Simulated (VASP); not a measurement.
# SrO (Fm-3m) in VASP: vibrations by perturbation theory with PBE

Aim: the vibrations by perturbation theory of SrO with PBE.

All numbers are computed with VASP 6.6.1; they aren't measurements. Logs are shortened: lines on timing, memory, paths and dates and some standing lists are left out, and cuts for length are marked.

**1. The cell of the first run**

Symmetry: Fm-3m, No. 225, cubic system. Conventional cell: a = 5.195 Å, b = 5.195 Å, c = 5.195 Å, α = 90.00°, β = 90.00°, γ = 90.00°. Within 3.4 Å of Sr (site symmetry m-3m) lie 6 O at 2.60 Å. Within 3.4 Å of O (site symmetry m-3m) lie 6 Sr at 2.60 Å.

**2. Vibrations by perturbation theory, PBE**

INCAR reads:

```
  PREC = Accurate
  ENCUT = 600
  EDIFF = 1E-8
  ISMEAR = 0
  SIGMA = 0.01
  LREAL = False
  LASPH = True
  NELM = 120
  ALGO = Normal
  ISIF = 2
  LWAVE = False
  LCHARG = False
  GGA = PE
  NBANDS = 15
  IBRION = 8
  NSW = 1
  LEPSILON = True
  GGA_COMPAT = False
```

KPOINTS reads:

```
regular mesh
0
Gamma
  8 8 8
```

POSCAR reads:

```
SrO
1.0
    0.0000000000      2.5975876579      2.5975876579
    2.5975876579      0.0000000000      2.5975876579
    2.5975876579      2.5975876579      0.0000000000
Sr O
1 1
Direct
    0.0000000000      0.0000000000      0.0000000000
    0.5000000000      0.5000000000      0.5000000000
```

Potentials or basis: VASP PAW PBE potentials, release 64 (Sr_sv, O).

On the command line:

```
$ cat potpaw_PBE.64/Sr_sv/POTCAR potpaw_PBE.64/O/POTCAR > POTCAR
$ mpirun -np 1 vasp_std > vasp.out
```

OUTCAR:

```text
PREC = Accurate
   ENCUT = 600
   EDIFF = 1E-8
   ISMEAR = 0
   LREAL = False
   LASPH = True
   NELM = 120
   ISIF = 2
   GGA = PE
   IBRION = 8
   NSW = 1
   LEPSILON = True

 ion  position               nearest neighbor table
   1  0.000  0.000  0.000-   2 2.60   2 2.60   2 2.60   2 2.60   2 2.60   2 2.60
   2  0.500  0.500  0.500-   1 2.60   1 2.60   1 2.60   1 2.60   1 2.60   1 2.60

  LATTYP: Found a face centered cubic cell.
 ALAT       =     5.1951753158

  Lattice vectors:

 A1 = (   0.0000000000,   2.5975876579,   2.5975876579)
 A2 = (   2.5975876579,   0.0000000000,   2.5975876579)
 A3 = (   2.5975876579,   2.5975876579,   0.0000000000)

Analysis of symmetry for initial positions (statically):
=====================================================================
 Subroutine PRICEL returns:
 Original cell was already a primitive cell.

 Routine SETGRP: Setting up the symmetry group for a
 face centered cubic supercell.

 Subroutine GETGRP returns: Found 48 space group operations
 (whereof 48 operations were pure point group operations)
 out of a pool of 48 trial point group operations.

The static configuration has the point symmetry O_h .

Analysis of symmetry for dynamics (positions and initial velocities):
=====================================================================
 Subroutine PRICEL returns:
 Original cell was already a primitive cell.

 Routine SETGRP: Setting up the symmetry group for a
 face centered cubic supercell.

 Subroutine GETGRP returns: Found 48 space group operations
 (whereof 48 operations were pure point group operations)
 out of a pool of 48 trial point group operations.

The dynamic configuration has the point symmetry O_h .

 Subroutine INISYM returns: Found 48 space group operations
 (whereof 48 operations are pure point group operations),
 and found     1 'primitive' translations

----------------------------------------------------------------------------------------
[... 665 lines left out ...]

 MACROSCOPIC STATIC DIELECTRIC TENSOR (including local field effects in DFT)
 ------------------------------------------------------
           3.806298    -0.000000     0.000000
          -0.000000     3.806298     0.000000
          -0.000000    -0.000000     3.806298
 ------------------------------------------------------

 PIEZOELECTRIC TENSOR (including local field effects)  for field in x, y, z        (e  Angst)
          XX          YY          ZZ          XY          YZ          ZX
  --------------------------------------------------------------------------------
  x     0.00000     0.00000     0.00000     0.00000     0.00000     0.00000
  y     0.00000     0.00000     0.00000     0.00000     0.00000     0.00000
  z     0.00000     0.00000     0.00000     0.00000     0.00000     0.00000

 PIEZOELECTRIC TENSOR (including local field effects)  for field in x, y, z        (C/m^2)
          XX          YY          ZZ          XY          YZ          ZX
  --------------------------------------------------------------------------------
  x     0.00000     0.00000     0.00000     0.00000     0.00000     0.00000
  y     0.00000     0.00000     0.00000     0.00000     0.00000     0.00000
  z     0.00000     0.00000     0.00000     0.00000     0.00000     0.00000

 BORN EFFECTIVE CHARGES (including local field effects) (in |e|, cummulative output)
 ---------------------------------------------------------------------------------
 ion    1
    1     2.44073     0.00000    -0.00000
    2    -0.00000     2.44073     0.00000
    3     0.00000    -0.00000     2.44073
 ion    2
    1    -2.44073    -0.00000     0.00000
    2     0.00000    -2.44073    -0.00000
    3    -0.00000     0.00000    -2.44073

 INTERNAL STRAIN TENSOR FOR ION    2 for displacements in x,y,z  (eV/Angst):
          X           Y           Z          XY          YZ          ZX
  --------------------------------------------------------------------------------
  x     0.00000     0.00000     0.00000     0.00000     0.00000     0.00000
  y     0.00000     0.00000     0.00000     0.00000     0.00000     0.00000
  z     0.00000     0.00000     0.00000     0.00000     0.00000     0.00000

 SECOND DERIVATIVES (NOT SYMMETRIZED)
 ------------------------------------
               1X          1Y          1Z          2X          2Y          2Z
  1X    -1.900750    0.000000    0.000000    1.900750    0.000000    0.000000
  1Y     0.000000   -1.900750    0.000000    0.000000    1.900750    0.000000
  1Z     0.000000    0.000000   -1.900750    0.000000    0.000000    1.900750
  2X     1.909769    0.000000    0.000000   -1.909769    0.000000    0.000000
  2Y     0.000000    1.909769    0.000000    0.000000   -1.909769    0.000000
  2Z     0.000000    0.000000    1.909769    0.000000    0.000000   -1.909769

 Eigenvectors and eigenvalues of the dynamical matrix
 ----------------------------------------------------

   1 f  =    5.871419 THz    36.891211 2PiTHz  195.849444 cm-1    24.282225 meV
             X         Y         Z           dx          dy          dz
      0.000000  0.000000  0.000000     0.000000    0.000000   -0.392166
      2.597588  2.597588  2.597588     0.000000    0.000000    0.919895
[... 21 lines left out ...]
   6 f/i=    0.005013 THz     0.031499 2PiTHz    0.167223 cm-1     0.020733 meV
             X         Y         Z           dx          dy          dz
      0.000000  0.000000  0.000000     0.142386   -0.643169   -0.642080
      2.597588  2.597588  2.597588     0.060702   -0.274193   -0.273729

--------------------------------------------------------------------------------------------------------

 MACROSCOPIC STATIC DIELECTRIC TENSOR IONIC CONTRIBUTION
 ------------------------------------------------------
          16.140200    -0.000000    -0.000000
          -0.000000    16.140200    -0.000000
          -0.000000    -0.000000    16.140200
 ------------------------------------------------------

 ELASTIC MODULI CONTR FROM IONIC RELAXATION (kBar)
 Direction    XX          YY          ZZ          XY          YZ          ZX
 --------------------------------------------------------------------------------
 XX           0.0000      0.0000      0.0000      0.0000      0.0000      0.0000
 YY           0.0000      0.0000      0.0000      0.0000      0.0000      0.0000
 ZZ           0.0000      0.0000      0.0000      0.0000      0.0000      0.0000
 XY           0.0000      0.0000      0.0000      0.0000      0.0000      0.0000
 YZ           0.0000      0.0000      0.0000      0.0000      0.0000      0.0000
 ZX           0.0000      0.0000      0.0000      0.0000      0.0000      0.0000
 --------------------------------------------------------------------------------

 PIEZOELECTRIC TENSOR IONIC CONTR  for field in x, y, z        (C/m^2)
          XX          YY          ZZ          XY          YZ          ZX
  --------------------------------------------------------------------------------
  x     0.00000     0.00000     0.00000     0.00000     0.00000     0.00000
  y     0.00000     0.00000     0.00000     0.00000     0.00000     0.00000
  z     0.00000     0.00000     0.00000     0.00000     0.00000     0.00000
```

OSZICAR:

```text
N       E                     dE             d eps       ncg     rms          rms(c)
DAV:   1     0.776875316332E+02    0.77688E+02   -0.92884E+03   870   0.117E+03
DAV:   2    -0.105236779973E+02   -0.88211E+02   -0.79683E+02  1201   0.237E+02
DAV:   3    -0.141840190363E+02   -0.36603E+01   -0.36397E+01  1175   0.430E+01
DAV:   4    -0.142519560650E+02   -0.67937E-01   -0.67929E-01  1029   0.564E+00
[... 227 lines left out ...]
RMM:   9    -0.366368825681E+00    0.69728E-06    0.24809E-07  3713   0.546E-04    0.170E-04
RMM:  10    -0.366368714629E+00    0.11105E-06   -0.78948E-08  3851   0.203E-04    0.104E-04
RMM:  11    -0.366368676697E+00    0.37932E-07    0.30045E-08  3612   0.968E-05    0.119E-05
RMM:  12    -0.366368644239E+00    0.32458E-07   -0.29496E-08  3878   0.367E-05    0.357E-06
RMM:  13    -0.366368644513E+00   -0.27443E-09    0.32302E-08  3765   0.157E-05    0.280E-06
 Linear response finished
```

Wall time 7.9 min (1 thread of Intel Xeon 8481C, shared host); peak memory 0.27 GiB.

What came out:

* Electronic dielectric tensor (diagonal): 3.81
* Born charges (mean of the diagonal): Sr +2.44; O -2.44 e
* Highest phonon frequency at Γ, LO-TO splitting left out: 196 cm⁻¹

Phonon frequencies in cm⁻¹ (negative: imaginary):
| q point | frequencies |
| --- | --- |
| (0.000, 0.000, 0.000) | 0 0 0 196 196 196 |

Electronic dielectric tensor:
```
3.81 0.00 0.00
0.00 3.81 0.00
0.00 0.00 3.81
```

Born effective charge tensors (e):
atom 1, Sr
```
2.44 0.00 0.00
0.00 2.44 0.00
0.00 0.00 2.44
```
atom 2, O
```
-2.44  0.00  0.00
 0.00 -2.44  0.00
 0.00  0.00 -2.44
```
